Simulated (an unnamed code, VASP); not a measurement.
Pt: VASP beside the unnamed code

```xyz
2
Lattice="2.6510 0.0000 0.0000 -1.3255 2.2958 0.0000 0.0000 0.0000 4.6939" Properties=species:S:1:pos:R:3 pbc="T T T"
Pt    1.3255    0.7653    3.5204
Pt    0.0000    1.5305    1.1735
```

Change from the starting cell: strain -0.030 along x and y, -0.015 along z, atoms carried along.

Alike in both runs: task single point; functional r2SCAN; k mesh 24 × 24 × 12; occupations gaussian, width 0.15 eV; no spin polarisation.

```csv
,VASP,unnamed code
version,VASP 6.6.1,unnamed code
potentials or method,"VASP PAW PBE potentials, release 64 (Pt)","scalar-relativistic, plane waves, PAW"
plane-wave cutoff (eV),520,500
valence electrons in the cell,20,36
```

```csv
,VASP,unnamed code,unnamed code less VASP
gap on the k mesh at the Fermi level (eV),none,none,-
pressure (GPa),26.9,25.7,-1.20
"traceless stress, the component that is largest in VASP (GPa)",-7.06,-6.73,+0.338
```

VASP's potentials were made for PBE, not for r2SCAN. A gap of «none» marks a metal or a gap that the smearing closes. The functional is the same, so the differences come from potentials, cutoffs and numerics. VASP's potentials hold 20 valence electrons a cell and the unnamed code's 36, so a difference there can come from the potentials and not from the codes.

Spin-orbit coupling is off throughout.

Time and hardware:

|  | VASP | unnamed code |
| --- | --- | --- |
| wall time | not given | 6.4 s |
| run on | 1 core | 2 threads |
| processor | Intel Xeon 8259CL | Intel Xeon 6975P-C (Granite Rapids) |
| launch command | `mpirun -np 1 vasp_std > vasp.out` | `dft run input.yaml --threads 2 --pin off --max-ram 5120MiB --backend cpu --events-out ev --progress --plain --runs-dir out` |

Each run was timed once on a host shared with other jobs, which can slow it. A run may also have computed things that aren't shown. The unnamed code was a development build. These times show the scale of the cost.
